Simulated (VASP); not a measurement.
# LiSi16 (a cell with a defect) in VASP: relaxation of the atoms with PBE+D3(BJ)

Aim: the relaxation of the atoms of LiSi16 (a cell with a defect) with PBE+D3(BJ).

Program: VASP 6.6.1. These are calculated values, not measurements. Logs are shortened: lines on timing, memory, paths and dates and some standing lists are left out, and cuts for length are marked.

### Step 1. The cell of the first run

The cell holds a defect, 17 atoms: a = 7.679 Å, b = 7.679 Å, c = 7.679 Å, α = 60.00°, β = 60.00°, γ = 60.00°.

### Step 2. Relaxation of the atoms, PBE+D3(BJ)

The input, INCAR:

```
SYSTEM = LiSi16
PREC     = Accurate       ! precision mode
ENCUT    = 520            ! plane-wave cutoff, eV
EDIFF    = 1E-6           ! SCF threshold, eV
ISMEAR   = 0              ! smearing method
SIGMA    = 0.02           ! smearing width, eV
LREAL    = Auto         
LASPH    = .True.         ! aspherical terms in the spheres
NELM     = 100            ! most SCF steps
ALGO     = Normal         ! electronic algorithm
ISIF     = 2              ! what is computed and relaxed
LWAVE    = .False.        ! write WAVECAR
LCHARG   = .False.        ! write CHGCAR
GGA      = PE             ! functional
IVDW     = 12             ! dispersion correction
IBRION   = 2              ! ionic algorithm
NSW      = 80             ! ionic steps
EDIFFG   = -0.03          ! ionic threshold
NELECT   = 66.0
```

The input, KPOINTS:

```
Automatic mesh
0
Gamma
  2 2 2
  0 0 0
```

The input, POSCAR:

```
LiSi16
1.0
    0.0000000000      5.4300000000      5.4300000000
    5.4300000000      0.0000000000      5.4300000000
    5.4300000000      5.4300000000      0.0000000000
Si Li
16 1
Direct
    0.0000000000      0.0000000000      0.0000000000
    0.1250000000      0.1250000000      0.1250000000
    0.0000000000      0.0000000000      0.5000000000
    0.1250000000      0.1250000000      0.6250000000
    0.0000000000      0.5000000000      0.0000000000
    0.1250000000      0.6250000000      0.1250000000
    0.0000000000      0.5000000000      0.5000000000
    0.1250000000      0.6250000000      0.6250000000
    0.5000000000      0.0000000000      0.0000000000
    0.6250000000      0.1250000000      0.1250000000
    0.5000000000      0.0000000000      0.5000000000
    0.6250000000      0.1250000000      0.6250000000
    0.5000000000      0.5000000000      0.0000000000
    0.6250000000      0.6250000000      0.1250000000
    0.5000000000      0.5000000000      0.5000000000
    0.6250000000      0.6250000000      0.6250000000
    0.3843631800      0.8807764700      0.3689452400
```

Potentials or basis: VASP PAW PBE potentials, release 64 (Si, Li_sv).

On the command line:

```sh
> cat potpaw_PBE.64/Si/POTCAR potpaw_PBE.64/Li_sv/POTCAR > POTCAR
> mpirun -np 1 vasp_std > vasp.out
```

OUTCAR:

```text
SYSTEM = LiSi16
   PREC = Accurate
   ENCUT = 520
   EDIFF = 1E-6
   ISMEAR = 0
   LREAL = Auto
   LASPH = .True.
   NELM = 100
   ISIF = 2
   GGA = PE
   IVDW = 12
   IBRION = 2
   NSW = 80
   EDIFFG = -0.03
   NELECT = 66.0
 IVDW          = 12

 ion  position               nearest neighbor table
   1  0.000  0.000  0.000-   2 2.35   4 2.35   6 2.35  10 2.35
   2  0.125  0.125  0.125-   1 2.35   3 2.35   5 2.35   9 2.35  17 2.73
   3  0.000  0.000  0.500-   2 2.35   4 2.35   8 2.35  12 2.35  17 2.41
   4  0.125  0.125  0.625-   1 2.35   3 2.35   7 2.35  11 2.35  17 2.72
   5  0.000  0.500  0.000-   2 2.35   6 2.35   8 2.35  14 2.35
   6  0.125  0.625  0.125-   1 2.35   5 2.35   7 2.35  13 2.35
   7  0.000  0.500  0.500-   4 2.35   6 2.35   8 2.35  16 2.35
   8  0.125  0.625  0.625-   3 2.35   5 2.35   7 2.35  15 2.35  17 2.80
   9  0.500  0.000  0.000-  17 2.31  10 2.35  12 2.35  14 2.35   2 2.35
  10  0.625  0.125  0.125-   1 2.35   9 2.35  11 2.35  13 2.35  17 2.63
  11  0.500  0.000  0.500-  17 2.30  10 2.35  12 2.35  16 2.35   4 2.35
  12  0.625  0.125  0.625-   3 2.35   9 2.35  11 2.35  15 2.35
  13  0.500  0.500  0.000-   6 2.35  10 2.35  14 2.35  16 2.35
  14  0.625  0.625  0.125-   5 2.35   9 2.35  13 2.35  15 2.35  17 2.71
  15  0.500  0.500  0.500-   8 2.35  12 2.35  14 2.35  16 2.35  17 2.39
  16  0.625  0.625  0.625-   7 2.35  11 2.35  13 2.35  15 2.35  17 2.70
  17  0.384  0.881  0.369-  11 2.30   9 2.31  15 2.39   3 2.41  10 2.63  16 2.70  14 2.71   4 2.72
                             2 2.73   8 2.80

  LATTYP: Found a face centered cubic cell.
 ALAT       =    10.8600000000

  Lattice vectors:

 A1 = (   0.0000000000,   5.4300000000,   5.4300000000)
 A2 = (   5.4300000000,   0.0000000000,   5.4300000000)
 A3 = (   5.4300000000,   5.4300000000,   0.0000000000)

Analysis of symmetry for initial positions (statically):
=====================================================================
 Subroutine PRICEL returns:
 Original cell was already a primitive cell.

 Routine SETGRP: Setting up the symmetry group for a
 face centered cubic supercell.

 Subroutine GETGRP returns: Found  1 space group operations
 (whereof  1 operations were pure point group operations)
 out of a pool of 48 trial point group operations.

The static configuration has the point symmetry C_1 .

Analysis of symmetry for dynamics (positions and initial velocities):
=====================================================================
 Subroutine PRICEL returns:
 Original cell was already a primitive cell.

 Routine SETGRP: Setting up the symmetry group for a
 face centered cubic supercell.

 Subroutine GETGRP returns: Found  1 space group operations
 (whereof  1 operations were pure point group operations)
 out of a pool of 48 trial point group operations.

The dynamic configuration has the point symmetry C_1 .

 Subroutine INISYM returns: Found  1 space group operations
 (whereof  1 operations are pure point group operations),
 and found     1 'primitive' translations

----------------------------------------------------------------------------------------

                                     Primitive cell

  volume of cell :     320.2060

  direct lattice vectors                    reciprocal lattice vectors
     0.000000000  5.430000000  5.430000000    -0.092081031  0.092081031  0.092081031
     5.430000000  0.000000000  5.430000000     0.092081031 -0.092081031  0.092081031
     5.430000000  5.430000000  0.000000000     0.092081031  0.092081031 -0.092081031

  length of vectors
     7.679179644  7.679179644  7.679179644     0.159489025  0.159489025  0.159489025

  position of ions in fractional coordinates (direct lattice)
     0.000000000  0.000000000  0.000000000
     0.125000000  0.125000000  0.125000000
     0.000000000  0.000000000  0.500000000
     0.125000000  0.125000000  0.625000000
     0.000000000  0.500000000  0.000000000
     0.125000000  0.625000000  0.125000000
[... 9 lines left out ...]
     0.625000000  0.625000000  0.625000000
     0.384363180  0.880776470  0.368945240

  ion indices of the primitive-cell ions
   primitive index   ion index
                 1           1
                 2           2
                 3           3
                 4           4
                 5           5
                 6           6
[... 9 lines left out ...]
                16          16
                17          17

----------------------------------------------------------------------------------------

 KPOINTS: Automatic mesh

Automatic generation of k-mesh.
 Grid dimensions read from file:
 generate k-points for:    2    2    2

 Generating k-lattice:

  Cartesian coordinates                     Fractional coordinates (reciprocal lattice)
    -0.046040516  0.046040516  0.046040516     0.500000000  0.000000000  0.000000000
     0.046040516 -0.046040516  0.046040516     0.000000000  0.500000000  0.000000000
     0.046040516  0.046040516 -0.046040516     0.000000000  0.000000000  0.500000000

  Length of vectors
     0.079744512  0.079744512  0.079744512

  Shift w.r.t. Gamma in fractional coordinates (k-lattice)
     0.000000000  0.000000000  0.000000000

 Subroutine IBZKPT returns following result:
 ===========================================

 Found      8 irreducible k-points:

 Following reciprocal coordinates:
            Coordinates               Weight
  0.000000  0.000000  0.000000      1.000000
  0.500000  0.000000  0.000000      1.000000
  0.000000  0.500000  0.000000      1.000000
  0.000000  0.000000  0.500000      1.000000
  0.500000  0.500000  0.500000      1.000000
  0.500000  0.500000  0.000000      1.000000
  0.000000  0.500000  0.500000      1.000000
  0.500000  0.000000  0.500000      1.000000
   k-points           NKPTS =      8   k-points in BZ     NKDIM =      8   number of bands    NBANDS=     42
   number of dos      NEDOS =    301   number of ions     NIONS =     17
   total plane-waves  NPLWV = 216000
   dimension x,y,z NGX =    60 NGY =   60 NGZ =   60
   dimension x,y,z NGXF=   120 NGYF=  120 NGZF=  120
   ions per type =              16   1
   NGX,Y,Z   is equivalent  to a cutoff of  12.99, 12.99, 12.99 a.u.
   NGXF,Y,Z  is equivalent  to a cutoff of  25.98, 25.98, 25.98 a.u.
 SYSTEM =  LiSi16
   PREC   = accura    normal or accurate (medium, high low for compatibility)
   ISTART =      0    job   : 0-new  1-cont  2-samecut
   ICHARG =      2    charge: 1-file 2-atom 10-const
   ISPIN  =      1    spin polarized calculation?
   LNONCOLLINEAR =      F non collinear calculations
   LSORBIT =      F    spin-orbit coupling
   LASPH  =      T    aspherical Exc in radial PAW
   ENCUT  =  520.0 eV  38.22 Ry    6.18 a.u.  14.28 14.28 14.28*2*pi/ulx,y,z
   NELM   =    100;   NELMIN=  2; NELMDL= -5     # of ELM steps
   EDIFF  = 0.1E-05   stopping-criterion for ELM
   LREAL  =      T    real-space projection
   EDIFFG = -.3E-01   stopping-criterion for IOM
   NSW    =     80    number of steps for IOM
   IBRION =      2    ionic relax: 0-MD 1-quasi-New 2-CG
   NFREE  =      1    steps in history (QN), initial steepest desc. (CG)
   ISIF   =      2    stress and relaxation
   ISYM   =      2    0-nonsym 1-usesym 2-fastsym
   POTIM  = 0.5000    time-step for ionic-motion
   TEBEG  =    0.0;   TEEND  =   0.0 temperature during run
   PSTRESS=    0.0 pullay stress
   NELECT =      66.0000    total number of electrons
   NUPDOWN=      -1.0000    fix difference up-down
   EMIN   =  10.00;   EMAX   =-10.00  energy-range for DOS
   EFERMI =   0.00;   METHOD = LEGACY
   ISMEAR =     0;   SIGMA  =   0.02  broadening in eV -4-tet -1-fermi 0-gaus
   EFERMI_NEDOS =   21; number of points for ismear=-14 and -15
   IALGO  =     38    algorithm
   IMIX   =      4    mixing-type and parameters
     AMIX     =   0.40;   BMIX     =  1.00
     AMIX_MAG =   1.60;   BMIX_MAG =  1.00
  volume/ion in A,a.u.               =      18.84       127.11
  Fermi-wavevector in a.u.,A,eV,Ry     =   0.967044  1.827449 12.723821  0.935174
  Thomas-Fermi vector in A             =   2.096897
   LORBIT       =      0    0 simple, 1 ext, 2 COOP (PROOUT), +10 PAW based schemes
   GGA     = PE    functional components
   LHFCALC =     F    Hartree Fock is set to
   AEXX    =    0.0000 exact exchange contribution
   IVDW    =    12    specifies the selected vdW correction
   LEPSILON=     F    determine dielectric tensor
   LRPA    =     F    only Hartree local field effects (RPA)
 conjugate gradient relaxation of ions
 non-spin polarized calculation
 Gauss-broadening in eV      SIGMA  =   0.02
  energy-cutoff  :      520.00
  volume of cell :      320.21
 maximum number of plane-waves:      8646
 NGX is ok and might be reduce to    60

--------------------------------------- Ionic step        1  -------------------------------------------

 number of electron      66.0000002 magnetization

 Free energy of the ion-electron system (eV)
  ---------------------------------------------------
  ext. energy  EPLUGINS =         0.00000000
  ---------------------------------------------------
  free energy    TOTEN  =       -93.38711551 eV

  energy without entropy =      -93.38711551  energy(sigma->0) =      -93.38711551

------------------------ aborting loop because EDIFF is reached ----------------------------------------

 Edisp (eV)   -5.45660

 E8    (eV) :    -2.2605

  FORCE on cell =-STRESS in cart. coord.  units (eV):
  Direction    XX          YY          ZZ          XY          YZ          ZX
  --------------------------------------------------------------------------------------
  -------------------------------------------------------------------------------------
  Total      -6.69409    -6.69586    -6.66729     0.49138     0.00468     0.10770
  in kB     -33.49444   -33.50327   -33.36035     2.45867     0.02342     0.53887
  external pressure =      -33.45 kB  Pullay stress =        0.00 kB

 VOLUME and BASIS-vectors are now :
 -----------------------------------------------------------------------------
  energy-cutoff  :      520.00
  volume of cell :      320.21
      direct lattice vectors                 reciprocal lattice vectors
     0.000000000  5.430000000  5.430000000    -0.092081031  0.092081031  0.092081031
     5.430000000  0.000000000  5.430000000     0.092081031 -0.092081031  0.092081031
     5.430000000  5.430000000  0.000000000     0.092081031  0.092081031 -0.092081031
[... 348 lines left out ...]
      6.78967      6.81120      6.78989         0.015685     -0.033287      0.017908
      6.78605      4.07880      6.81598         0.004797     -0.011053     -0.043407
 -----------------------------------------------------------------------------------
    total drift:                                0.000064      0.000042      0.011370

  FREE ENERGIE OF THE ION-ELECTRON SYSTEM (eV)
  ---------------------------------------------------
  free  energy   TOTEN  =       -98.9680771842 eV

  energy  without entropy=      -98.9680771842  energy(sigma->0) =      -98.96807718

--------------------------------------- Ionic step        8  -------------------------------------------

 number of electron      65.9999999 magnetization

 Free energy of the ion-electron system (eV)
  ---------------------------------------------------
  ext. energy  EPLUGINS =         0.00000000
  ---------------------------------------------------
  free energy    TOTEN  =       -93.51351607 eV

  energy without entropy =      -93.51351607  energy(sigma->0) =      -93.51351607

 E-fermi :   6.1522     XC(G=0):  -9.4409

 val. band max:        6.0428212635   @ k =   0.0000   0.0000   0.0000
 cond. band min:       6.6824470352   @ k =   0.0000   0.0000   0.0000
 fundamental gap:      0.6396257716
 Fermi energy:         6.1522127849

 k-point     1 :       0.0000    0.0000    0.0000
  band No.  band energies     occupation
      1     -40.3795      2.00000
      2      -5.9233      2.00000
      3      -3.6725      2.00000
      4      -3.6114      2.00000
      5      -3.6113      2.00000
      6      -3.6109      2.00000
[... 379 lines left out ...]
      2.73450      8.12616      5.41313         0.013869     -0.012551     -0.005903
      4.09392      4.07672      1.36199        -0.007365      0.002133      0.000701
      2.72323      0.00846      2.72380        -0.002385     -0.001458      0.002702
      4.07261      1.35730      4.07154        -0.000474      0.000233     -0.000588
[... 9 lines left out ...]
      6.79095      6.80944      6.79130         0.001277     -0.006817     -0.000003
      6.78644      4.07682      6.80734         0.002958     -0.004111     -0.020482
 -----------------------------------------------------------------------------------
    total drift:                               -0.000289     -0.000475      0.006071

  FREE ENERGIE OF THE ION-ELECTRON SYSTEM (eV)
  ---------------------------------------------------
  free  energy   TOTEN  =       -98.9689709419 eV

  energy  without entropy=      -98.9689709419  energy(sigma->0) =      -98.96897094

 reached required accuracy - stopping structural energy minimisation
```

Run time: 16 min. Hardware: 1 thread of Intel Xeon 8481C, shared host; peak memory 0.55 GiB.

What came out:

```yaml
Free_energy: -98.9690 eV
Energy_gained_by_relaxing: 7.4 meV/atom
Ionic_steps: 8
Largest_force_after_relaxing: 0.021 eV/Å
Dispersion_energy_per_atom: -0.321 eV
```

Forces on the atoms (eV/Å):
```
Si   0.003 -0.001  0.010
Si  -0.003  0.008  0.001
Si   0.014 -0.013 -0.006
Si  -0.007  0.002  0.001
Si  -0.002 -0.001  0.003
Si   0.000  0.000 -0.001
Si   0.003  0.004  0.003
Si   0.000  0.000  0.012
Si   0.005  0.008  0.002
Si   0.000  0.000 -0.004
Si  -0.012 -0.009 -0.003
Si   0.000 -0.002 -0.006
Si  -0.002  0.004  0.009
Si   0.008 -0.002  0.001
Si  -0.011  0.013 -0.002
Si   0.001 -0.007  0.000
Li   0.003 -0.004 -0.020
```

The path:
```tsv
step	energy change (eV)	largest force (eV/Å)	pressure (GPa)
1	0.0000	1.1358	-3.35
2	-0.1174	0.2039	-3.44
3	-0.1174	0.1994	-3.44
4	-0.1215	0.1683	-3.44
5	-0.1220	0.1552	-3.44
6	-0.1240	0.0852	-3.44
7	-0.1244	0.0685	-3.44
8	-0.1253	0.0211	-3.44
```

Final structure:
```
CELL_PARAMETERS angstrom
0.00000 5.43000 5.43000
5.43000 0.00000 5.43000
5.43000 5.43000 0.00000
ATOMIC_POSITIONS crystal
Si 0.00098 0.99744 0.00080
Si 0.12372 0.12697 0.12240
Si 0.99492 0.00198 0.50161
Si 0.12383 0.12700 0.62695
Si 0.00083 0.50079 0.00073
Si 0.12488 0.62494 0.12508
Si 0.00085 0.50080 0.49763
Si 0.12329 0.62299 0.62687
Si 0.50295 0.00284 0.99199
Si 0.62721 0.12720 0.12293
Si 0.50311 0.00300 0.50250
Si 0.62673 0.12609 0.62388
Si 0.49738 0.50098 0.00083
Si 0.62703 0.62353 0.12250
Si 0.50228 0.49425 0.50179
Si 0.62705 0.62365 0.62699
Li 0.37732 0.87633 0.37347
```

Levels at points of the mesh, in eV from the Fermi level:
| k point | band 30 | band 31 | band 32 | band 33 | band 34 | band 35 | band 36 | band 37 |
| --- | --- | --- | --- | --- | --- | --- | --- | --- |
| (0.00, 0.00, 0.00) | -1.24 | -0.11 | -0.11 | -0.11 | 0.53 | 0.53 | 0.53 | 0.60 |
| (0.50, 0.00, 0.00) | -0.93 | -0.93 | -0.84 | -0.84 | 1.09 | 1.28 | 1.29 | 1.48 |
| (0.00, 0.50, 0.00) | -0.93 | -0.93 | -0.84 | -0.84 | 1.09 | 1.29 | 1.29 | 1.48 |
| (0.00, 0.00, 0.50) | -0.93 | -0.93 | -0.84 | -0.84 | 1.09 | 1.29 | 1.29 | 1.48 |
| (0.50, 0.50, 0.50) | -0.93 | -0.93 | -0.84 | -0.84 | 1.08 | 1.29 | 1.29 | 1.48 |
| (0.50, 0.50, 0.00) | -1.47 | -1.47 | -1.42 | -1.38 | 0.96 | 1.02 | 2.08 | 2.20 |
| (0.00, 0.50, 0.50) | -1.47 | -1.47 | -1.42 | -1.38 | 0.96 | 1.02 | 2.08 | 2.20 |
| (0.50, 0.00, 0.50) | -1.47 | -1.47 | -1.42 | -1.38 | 0.96 | 1.02 | 2.08 | 2.20 |

Caveat: the k points lie up to 0.50 Å⁻¹ apart; the cell carries a net charge on a neutralising background, which shifts energy and pressure; the cell is charged against a uniform background, so pressure and absolute levels hang on convention; the cutoff is under 1.25 times the usual one of these potentials, so pressure, stress and relaxed cells hold a basis-set (Pulay) error.
